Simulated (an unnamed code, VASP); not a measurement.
**One calculation of Ni, two programs**

```
CELL_PARAMETERS angstrom
0.00000 2.45516 2.45516
2.45516 0.00000 2.45516
2.45516 2.45516 0.00000
ATOMIC_POSITIONS crystal
Ni 0.00000 0.00000 0.00000
Ni 0.50000 0.50000 0.50000
```

Alike in both runs: task single point; functional BLYP; k mesh 13 × 13 × 13; occupations fermi-dirac, width 0.05 eV; collinear spin.

|  | VASP | unnamed code |
| --- | --- | --- |
| version | VASP 6.6.1 | unnamed code |
| potentials or method | VASP PAW PBE potentials, release 64 (Ni) | plane waves (420 eV) with PAW, scalar-relativistic |
| plane-wave cutoff (eV) | 520 | 420 |
| valence electrons in the cell | 20 | 36 |

The unnamed code gave:

- pressure (GPa): -9.3
- net moment per atom (μB): 0.74
- size of the moment on the site where the two differ most (μB): 0.76

**Question.** Which values does VASP return?

**Answer.** Pressure (GPa): -9.4; net moment per atom (μB): 0.70; size of the moment on the site where the two differ most (μB): 0.71.

VASP's potentials were made for PBE, not for BLYP. Site moments also hang on the region over which each program counts them. The functional is the same, so the differences come from potentials, cutoffs and numerics. VASP's potentials hold 20 valence electrons a cell and the unnamed code's 36, so a difference there can come from the potentials and not from the codes.

How long it took:

- unnamed code: 4.2 s of wall time on 2 threads of an Arm Neoverse V2.

Each time is that of a single run on a host shared with other jobs, which can slow it. A time includes anything else that the run computed. The unnamed code was a development build.
